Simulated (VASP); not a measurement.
Ta, 1 atom in the cell. The cell holds a cluster in a box, 1 atom: a = 9.000 Å, b = 9.100 Å, c = 9.200 Å, α = 90.00°, β = 90.00°, γ = 90.00°. 

```yaml
Program: VASP 6.6.1
Task: single point
Functional: PBE
Potentials_or_basis: VASP PAW PBE potentials, release 64 (Ta_pv)
Cutoff: 400 eV
k_mesh: 1 × 1 × 1
Occupations: fermi-dirac, width 0.1 eV
Spin: collinear spin
Starting_moments: "[3.0] μB"
Dipole_correction: no
Further_INCAR_settings: ALGO = Normal; EDIFF = 1e-06; NBANDS = 16
```

Potentials or basis: VASP PAW PBE potentials, release 64 (Ta_pv).

Command:

```bash
$ cat potpaw_PBE.64/Ta_pv/POTCAR > POTCAR
$ mpirun -np 1 vasp_gam > vasp.out
```

Hardware: 1 thread of Intel(R) Xeon(R) 6975P-C (Granite Rapids), with other jobs on the host.

Q: How long does it take, and how much memory?

A: Wall time 53 s on 1 thread of Intel(R) Xeon(R) 6975P-C (Granite Rapids), on a shared host, peak memory 0.61 GiB. Counts: scf iterations 25, k points 1.
